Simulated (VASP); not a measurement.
# Al15TeN15 (a cell with a defect) in VASP: further runs

The runs below take Al15TeN15 (a cell with a defect) through single point, with PBE.

Everything below comes from runs of VASP 6.6.1. Logs are shortened: lines on timing, memory, paths and dates and some standing lists are left out, and cuts for length are marked.

**1. The cell of the first run**

The cell holds a defect, 31 atoms: a = 6.260 Å, b = 6.260 Å, c = 10.035 Å, α = 90.00°, β = 90.00°, γ = 120.00°.

**2. Single point, PBE**

Input file INCAR:

```
SYSTEM = Al15TeN15
PREC = Accurate ; ENCUT = 520
EDIFF = 1E-6 ; ISMEAR = -1
SIGMA = 0.01 ; LREAL = Auto
LASPH = .TRUE. ; NELM = 120
ALGO = Normal ; ISIF = 2
LWAVE = .FALSE. ; LCHARG = .FALSE.
GGA = PE ; NBANDS = 84
GGA_COMPAT = .FALSE.
```

Input file KPOINTS:

```
Automatic mesh
0
G
  1 1 1
  0 0 0
```

Input file POSCAR:

```
Al15TeN15
1.0
    6.2595139128      0.0000000578      0.0000000000
   -3.1297570064      5.4208980350      0.0000000000
    0.0000000000      0.0000000000     10.0348065929
Al Te N
15 1 15
Direct
    0.3198051942      0.1726949784      0.2183875984
    0.3410254372      0.1542417900      0.7527546165
    0.1636259990      0.3332946430      0.9904095679
    0.3312570331      0.6708052359      0.2474216655
    0.1501107600      0.8001840016      0.5114932089
    0.3405815118      0.6545694514      0.7492308066
    0.1656412829      0.8248002865      0.9968354671
    0.8261854794      0.1646906014      0.2476075233
    0.6984162173      0.3469064697      0.5116224443
    0.8413603161      0.1551957463      0.7492291610
    0.6701830271      0.3295992961      0.9971750877
    0.8296262919      0.6650799286      0.2506664975
    0.6677408741      0.8303162124      0.5004971156
    0.8357120011      0.6591294223      0.7544979157
    0.6674341606      0.8289869104      1.0000844980
    0.2519634046      0.2447366890      0.4671184245
    0.1542791585      0.3413196140      0.1767704296
    0.3331611279      0.1623385765      0.9433694972
    0.1764110852      0.3195936781      0.6996792691
    0.3455761183      0.6914237634      0.4347872803
    0.1613101522      0.8305334516      0.1860581535
    0.3373855063      0.6673891657      0.9374672665
    0.1690332698      0.8148379196      0.6977767122
    0.8148894718      0.1556260385      0.4358703875
    0.6624893255      0.3314892150      0.1872026233
    0.8293009191      0.1596217585      0.9375761321
    0.6800632670      0.3254862480      0.6976225088
    0.8310163747      0.6653964448      0.4408455220
    0.6659760413      0.8305300274      0.1879159532
    0.8317436652      0.6630194281      0.9411176556
    0.6731710945      0.8226200149      0.6896152848
```

Potentials or basis: VASP PAW PBE potentials, release 64 (Al, Te, N).

On the command line:

```bash
$ cat potpaw_PBE.64/Al/POTCAR potpaw_PBE.64/Te/POTCAR potpaw_PBE.64/N/POTCAR > POTCAR
$ mpirun -np 1 vasp_gam > vasp.out
```

OUTCAR:

```text
SYSTEM = Al15TeN15
   PREC = Accurate
   ENCUT = 520
   EDIFF = 1E-6
   ISMEAR = -1
   LREAL = Auto
   LASPH = .TRUE.
   NELM = 120
   ISIF = 2
   GGA = PE

 ion  position               nearest neighbor table
   1  0.320  0.173  0.218-  17 1.86  21 1.88  25 1.89  16 2.61   3 2.86   7 2.92  11 2.92   8 3.08
                             4 3.10  12 3.14  12 3.15   4 3.19   8 3.21
   2  0.341  0.154  0.753-  19 1.87  18 1.91  27 1.92  23 1.92  16 3.03   7 3.03  11 3.03   3 3.07
                             5 3.09   9 3.10   6 3.13  14 3.13  10 3.13  10 3.13  14 3.13   6 3.13
   3  0.164  0.333  0.990-  17 1.87  22 1.89  26 1.89  18 1.91   1 2.86   6 2.98  10 2.99   2 3.07
                             7 3.07  11 3.08  15 3.13  15 3.13   4 3.16   8 3.16  11 3.18   7 3.19
   4  0.331  0.671  0.247-  20 1.88  21 1.89  29 1.91  17 1.92   7 3.05  15 3.08   8 3.09   1 3.10
                            12 3.12  13 3.13  12 3.14   5 3.14   3 3.16   8 3.16   1 3.19  16 3.30
   5  0.150  0.800  0.511-  20 1.84  23 1.87  28 1.88  16 2.56   9 2.83  14 2.98   6 3.01   2 3.09
                            13 3.12   4 3.14  12 3.15  13 3.15
   6  0.341  0.655  0.749-  23 1.87  19 1.88  22 1.89  31 1.90   3 2.98   5 3.01  13 3.06  15 3.08
                            14 3.09   7 3.11  10 3.13   2 3.13   2 3.13  10 3.13  14 3.18
   7  0.166  0.825  0.997-  22 1.88  30 1.89  21 1.90  18 1.91   1 2.92  14 3.02   2 3.03   4 3.05
                             3 3.07  11 3.10   6 3.11  15 3.13  12 3.13  15 3.13  11 3.16   3 3.19
   8  0.826  0.165  0.248-  24 1.89  25 1.89  29 1.91  17 1.92  11 3.06   1 3.08  15 3.08   4 3.09
                            13 3.12  12 3.12  12 3.14   9 3.14   3 3.16   4 3.16   1 3.21  16 3.30
   9  0.698  0.347  0.512-  24 1.85  27 1.87  28 1.87  16 2.58   5 2.83  14 2.97  10 3.00   2 3.10
                            13 3.13  12 3.14   8 3.14  13 3.14
  10  0.841  0.155  0.749-  27 1.87  19 1.88  26 1.89  31 1.90   3 2.99   9 3.00  13 3.06  15 3.08
                            14 3.09  11 3.11   6 3.13   2 3.13   2 3.13   6 3.13  14 3.17
  11  0.670  0.330  0.997-  26 1.88  30 1.89  18 1.91  25 1.91   1 2.92  14 3.02   2 3.03   8 3.06
                             3 3.08   7 3.10  10 3.11  15 3.13  12 3.13  15 3.13   7 3.16   3 3.18
  12  0.830  0.665  0.251-  29 1.89  28 1.91  21 1.91  25 1.92  13 3.07  15 3.07   8 3.12   4 3.12
                            11 3.13   7 3.13   4 3.14   8 3.14   9 3.14   1 3.14   5 3.15   1 3.15
  13  0.668  0.830  0.500-  20 1.87  28 1.88  24 1.88  31 1.90  10 3.06   6 3.06  12 3.07   8 3.12
                             5 3.12   4 3.13   9 3.13  14 3.14   9 3.14   5 3.15  16 3.28  16 3.28
  14  0.836  0.659  0.754-  30 1.87  31 1.88  23 1.90  27 1.90   9 2.97   5 2.98   7 3.02  11 3.02
                            15 3.07   6 3.09  10 3.09   2 3.13   2 3.13  13 3.14  10 3.17   6 3.18
  15  0.667  0.829  0.000-  29 1.88  30 1.89  22 1.90  26 1.90  14 3.07  12 3.07  10 3.08   6 3.08
                             8 3.08   4 3.08  11 3.13   7 3.13   3 3.13   7 3.13   3 3.13  11 3.13
  16  0.252  0.245  0.467-  19 2.47  24 2.52   5 2.56  20 2.57   9 2.58   1 2.61   2 3.03  13 3.28
                            13 3.28   8 3.30   4 3.30
  17  0.154  0.341  0.177-   1 1.86   3 1.87   8 1.92   4 1.92
  18  0.333  0.162  0.943-  11 1.91   3 1.91   7 1.91   2 1.91
  19  0.176  0.320  0.700-   2 1.87   6 1.88  10 1.88  16 2.47
  20  0.346  0.691  0.435-   5 1.84  13 1.87   4 1.88  16 2.57
  21  0.161  0.831  0.186-   1 1.88   4 1.89   7 1.90  12 1.91
  22  0.337  0.667  0.937-   7 1.88   3 1.89   6 1.89  15 1.90
  23  0.169  0.815  0.698-   6 1.87   5 1.87  14 1.90   2 1.92
  24  0.815  0.156  0.436-   9 1.85  13 1.88   8 1.89  16 2.52
  25  0.662  0.331  0.187-   1 1.89   8 1.89  11 1.91  12 1.92
  26  0.829  0.160  0.938-  11 1.88   3 1.89  10 1.89  15 1.90
  27  0.680  0.325  0.698-   9 1.87  10 1.87  14 1.90   2 1.92
  28  0.831  0.665  0.441-   9 1.87   5 1.88  13 1.88  12 1.91
  29  0.666  0.831  0.188-  15 1.88  12 1.89   8 1.91   4 1.91
  30  0.832  0.663  0.941-  14 1.87  15 1.89  11 1.89   7 1.89
  31  0.673  0.823  0.690-  14 1.88  13 1.90  10 1.90   6 1.90

  LATTYP: Found a hexagonal cell.
 ALAT       =     6.2595139128
 C/A-ratio  =     1.6031287306

  Lattice vectors:

 A1 = (   6.2595139128,   0.0000000578,   0.0000000000)
 A2 = (  -3.1297570064,   5.4208980350,   0.0000000000)
 A3 = (   0.0000000000,   0.0000000000,  10.0348065929)

Analysis of symmetry for initial positions (statically):
=====================================================================
 Subroutine PRICEL returns:
 Original cell was already a primitive cell.

 Routine SETGRP: Setting up the symmetry group for a
 hexagonal supercell.

 Subroutine GETGRP returns: Found  1 space group operations
 (whereof  1 operations were pure point group operations)
 out of a pool of 24 trial point group operations.

The static configuration has the point symmetry C_1 .

Analysis of symmetry for dynamics (positions and initial velocities):
=====================================================================
 Subroutine PRICEL returns:
 Original cell was already a primitive cell.

 Routine SETGRP: Setting up the symmetry group for a
 hexagonal supercell.

 Subroutine GETGRP returns: Found  1 space group operations
 (whereof  1 operations were pure point group operations)
 out of a pool of 24 trial point group operations.

The dynamic configuration has the point symmetry C_1 .

 Subroutine INISYM returns: Found  1 space group operations
 (whereof  1 operations are pure point group operations),
 and found     1 'primitive' translations

----------------------------------------------------------------------------------------

                                     Primitive cell

  volume of cell :     340.5029

  direct lattice vectors                    reciprocal lattice vectors
     6.259513913  0.000000058  0.000000000     0.159756813  0.092235641  0.000000000
    -3.129757006  5.420898035  0.000000000    -0.000000002  0.184471279  0.000000000
     0.000000000  0.000000000 10.034806593     0.000000000  0.000000000  0.099653141

  length of vectors
     6.259513913  6.259513913 10.034806593     0.184471279  0.184471279  0.099653141

  position of ions in fractional coordinates (direct lattice)
     0.319805194  0.172694978  0.218387598
     0.341025437  0.154241790  0.752754616
     0.163625999  0.333294643  0.990409568
     0.331257033  0.670805236  0.247421665
     0.150110760  0.800184002  0.511493209
     0.340581512  0.654569451  0.749230807
[... 23 lines left out ...]
     0.831743665  0.663019428  0.941117656
     0.673171094  0.822620015  0.689615285

  ion indices of the primitive-cell ions
   primitive index   ion index
                 1           1
                 2           2
                 3           3
                 4           4
                 5           5
                 6           6
[... 23 lines left out ...]
                30          30
                31          31

----------------------------------------------------------------------------------------

 KPOINTS: Automatic mesh

Automatic generation of k-mesh.
 Grid dimensions read from file:
 generate k-points for:    1    1    1

 Generating k-lattice:

  Cartesian coordinates                     Fractional coordinates (reciprocal lattice)
     0.159756813  0.092235641  0.000000000     1.000000000 -0.000000000  0.000000000
    -0.000000002  0.184471279  0.000000000     0.000000000  1.000000000  0.000000000
     0.000000000  0.000000000  0.099653141     0.000000000  0.000000000  1.000000000

  Length of vectors
     0.184471279  0.184471279  0.099653141

  Shift w.r.t. Gamma in fractional coordinates (k-lattice)
     0.000000000  0.000000000  0.000000000

 Subroutine IBZKPT returns following result:
 ===========================================

 Found      1 irreducible k-points:

 Following reciprocal coordinates:
            Coordinates               Weight
  0.000000  0.000000  0.000000      1.000000
   k-points           NKPTS =      1   k-points in BZ     NKDIM =      1   number of bands    NBANDS=     84
   number of dos      NEDOS =    301   number of ions     NIONS =     31
   total plane-waves  NPLWV = 184320
   dimension x,y,z NGX =    48 NGY =   48 NGZ =   80
   dimension x,y,z NGXF=    96 NGYF=   96 NGZF=  160
   ions per type =              15   1  15
   NGX,Y,Z   is equivalent  to a cutoff of  12.75, 12.75, 13.25 a.u.
   NGXF,Y,Z  is equivalent  to a cutoff of  25.50, 25.50, 26.51 a.u.
 SYSTEM =  Al15TeN15
   PREC   = accura    normal or accurate (medium, high low for compatibility)
   ISTART =      0    job   : 0-new  1-cont  2-samecut
   ICHARG =      2    charge: 1-file 2-atom 10-const
   ISPIN  =      1    spin polarized calculation?
   LNONCOLLINEAR =      F non collinear calculations
   LSORBIT =      F    spin-orbit coupling
   LASPH  =      T    aspherical Exc in radial PAW
   ENCUT  =  520.0 eV  38.22 Ry    6.18 a.u.  11.64 11.64 18.66*2*pi/ulx,y,z
   NELM   =    120;   NELMIN=  2; NELMDL= -5     # of ELM steps
   EDIFF  = 0.1E-05   stopping-criterion for ELM
   LREAL  =      T    real-space projection
   EDIFFG = 0.1E-04   stopping-criterion for IOM
   NSW    =      0    number of steps for IOM
   IBRION =     -1    ionic relax: 0-MD 1-quasi-New 2-CG
   NFREE  =      0    steps in history (QN), initial steepest desc. (CG)
   ISIF   =      2    stress and relaxation
   ISYM   =      2    0-nonsym 1-usesym 2-fastsym
   POTIM  = 0.5000    time-step for ionic-motion
   TEBEG  =    0.0;   TEEND  =   0.0 temperature during run
   PSTRESS=    0.0 pullay stress
   NELECT =     126.0000    total number of electrons
   NUPDOWN=      -1.0000    fix difference up-down
   EMIN   =  10.00;   EMAX   =-10.00  energy-range for DOS
   EFERMI =   0.00;   METHOD = LEGACY
   ISMEAR =    -1;   SIGMA  =   0.01  broadening in eV -4-tet -1-fermi 0-gaus
   EFERMI_NEDOS =   21; number of points for ismear=-14 and -15
   IALGO  =     38    algorithm
   IMIX   =      4    mixing-type and parameters
     AMIX     =   0.40;   BMIX     =  1.00
     AMIX_MAG =   1.60;   BMIX_MAG =  1.00
  volume/ion in A,a.u.               =      10.98        74.12
  Fermi-wavevector in a.u.,A,eV,Ry     =   1.175325  2.221043 18.794944  1.381389
  Thomas-Fermi vector in A             =   2.311708
   LORBIT       =      0    0 simple, 1 ext, 2 COOP (PROOUT), +10 PAW based schemes
   GGA     = PE    functional components
   LHFCALC =     F    Hartree Fock is set to
   AEXX    =    0.0000 exact exchange contribution
   IVDW    =     0    specifies the selected vdW correction
   LEPSILON=     F    determine dielectric tensor
   LRPA    =     F    only Hartree local field effects (RPA)
 non-spin polarized calculation
  energy-cutoff  :      520.00
  volume of cell :      340.50
 maximum number of plane-waves:      4582
 NGX is ok and might be reduce to    48

 number of electron     126.0000001 magnetization

 Free energy of the ion-electron system (eV)
  ---------------------------------------------------
  ext. energy  EPLUGINS =         0.00000000
  ---------------------------------------------------
  free energy    TOTEN  =      -210.23598409 eV

  energy without entropy =     -210.23598409  energy(sigma->0) =     -210.23598409

 E-fermi :   8.4065     XC(G=0): -10.8141

 val. band max:        8.1879339493   @ k =   0.0000   0.0000   0.0000
 cond. band min:       8.6260246613   @ k =   0.0000   0.0000   0.0000
 fundamental gap:      0.4380907120
 Fermi energy:         8.4064647983

 k-point     1 :       0.0000    0.0000    0.0000
  band No.  band energies     occupation
      1      -8.7253      2.00000
      2      -7.8780      2.00000
      3      -7.7517      2.00000
      4      -6.8228      2.00000
      5      -6.7635      2.00000
      6      -6.7330      2.00000
[... 67 lines left out ...]
     74      12.0211      0.00000
     75      12.0597      0.00000
 [bands above 75 left out]

------------------------ aborting loop because EDIFF is reached ----------------------------------------

  FORCE on cell =-STRESS in cart. coord.  units (eV):
  Direction    XX          YY          ZZ          XY          YZ          ZX
  --------------------------------------------------------------------------------------
  -------------------------------------------------------------------------------------
  Total       16.4400853     22.7845347      3.4599693      4.1359263     -3.6343432      6.0148061
  in kB       77.3559625    107.2086656     16.2802836     19.4608820    -17.1007697     28.3016242
  external PRESSURE =      66.9483039 kB  Pullay stress =       0.0000000 kB

 VOLUME and BASIS-vectors are now :
 -----------------------------------------------------------------------------
  energy-cutoff  :      520.00
  volume of cell :      340.50
      direct lattice vectors                 reciprocal lattice vectors
     6.259513913  0.000000058  0.000000000     0.159756813  0.092235641  0.000000000
    -3.129757006  5.420898035  0.000000000    -0.000000002  0.184471279  0.000000000
     0.000000000  0.000000000 10.034806593     0.000000000  0.000000000  0.099653141

 POSITION                                       TOTAL-FORCE (eV/Angst)
 -----------------------------------------------------------------------------------
      1.46133      0.93616      2.19148         0.420069     -0.221561     -0.828986
      1.65191      0.83613      7.55375        -0.055915      0.000998     -0.414811
     -0.01891      1.80676      9.93857        -0.185873      0.067534     -0.460902
     -0.02595      3.63637      2.48283         0.000449     -0.010059     -0.453301
     -1.56476      4.33772      5.13274        -0.330256     -0.495531     -0.210945
      0.08323      3.54835      7.51839         0.026308     -0.196182     -0.292832
[... 23 lines left out ...]
      3.13122      3.59416      9.44393         0.225384     -0.139948      0.358588
      1.63912      4.45934      6.92016        -0.291213      0.191589      0.163756
 -----------------------------------------------------------------------------------
    total drift:                                0.002187      0.006637      0.007379

  FREE ENERGIE OF THE ION-ELECTRON SYSTEM (eV)
  ---------------------------------------------------
  free  energy   TOTEN  =      -210.2359840927 eV

  energy  without entropy=     -210.2359840924  energy(sigma->0) =     -210.23598409
```

Wall time 98 s (1 thread of Intel Xeon (Emerald Rapids), shared host); peak memory 0.42 GiB.

What came out:

* Free energy: -210.2360 eV
* Pressure: 6.7 GPa
* Largest force: 2.271 eV/Å

Forces in eV/Å, atoms in the order of the input:
```
Al   0.420 -0.222 -0.829
Al  -0.056  0.001 -0.415
Al  -0.186  0.068 -0.461
Al   0.000 -0.010 -0.453
Al  -0.330 -0.496 -0.211
Al   0.026 -0.196 -0.293
Al  -0.117  0.073 -0.392
Al  -0.001  0.016 -0.546
Al   0.286  0.614 -0.149
Al   0.210  0.067 -0.226
Al  -0.095  0.046 -0.346
Al   0.197 -0.142 -0.579
Al  -0.224  0.091 -0.175
Al   0.243 -0.123 -0.376
Al  -0.170  0.122 -0.469
Te  -0.226 -0.134  1.693
N   -0.146  0.138  0.285
N    0.173 -0.115  0.580
N   -0.403  0.202  0.577
N   -0.649  0.289 -0.254
N   -0.235  0.382  0.338
N    0.233 -0.082  0.436
N   -0.154  0.150  0.301
N   -0.215  0.482 -0.192
N   -0.431  0.071  0.337
N    0.188 -0.204  0.428
N   -0.201  0.098  0.263
N    1.913 -1.224 -0.045
N    0.015 -0.011  0.648
N    0.225 -0.140  0.359
N   -0.291  0.192  0.164
```

Caveat: the k points lie up to 1.16 Å⁻¹ apart, too coarse for converged energies, forces and pressures; spin-orbit coupling is left out, which moves the levels of the heavy elements.

(Continued in part 2 of 2.)
